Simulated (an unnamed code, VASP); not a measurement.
**CaH3: VASP beside the unnamed code**

```
Ca H
1.0
     3.41484    0.00000    0.00000
     0.00000    3.41484    0.00000
     0.00000    0.00000    3.41484
Ca H
1 3
Direct
  0.00000 0.00000 0.00000
  0.00000 0.50000 0.50000
  0.50000 0.00000 0.50000
  0.50000 0.50000 0.00000
```

Alike in both runs: functional PBE; k mesh 6 × 6 × 6; occupations gaussian, width 0.1 eV; no spin polarisation.

The unnamed code relaxed the structure, and its values are those at the end. VASP's run is a single point on that final structure, the one shown.

|  | VASP | unnamed code |
| --- | --- | --- |
| version | VASP 6.6.1 | unnamed code |
| potentials or method | VASP PAW PBE potentials, release 64 (Ca_sv, H), cutoff 500 eV | scalar-relativistic, plane waves, PAW |
| valence electrons in the cell | 13 | 13 |

```csv
,VASP,unnamed code,unnamed code less VASP
gap on the k mesh at the Fermi level (eV),none,none,-
pressure (GPa),-0.2,-0.2,-0.01
```

A gap of «none» marks a metal or a gap that the smearing closes. With one functional, cell and mesh, what is left measures potentials, basis and numerics.

Time and hardware:

- unnamed code: 2.4 s of wall time on 1 thread of an Arm Neoverse V2, started by `dft run input.yaml --threads 1 --pin off --max-ram 2560MiB --backend cpu --events-out ev --progress --plain --runs-dir out`.

Each time is that of a single run on a host shared with other jobs, which can slow it. The unnamed code's time covers its whole relaxation, of 4 steps. The unnamed code was a development build. These times show the scale of the cost.
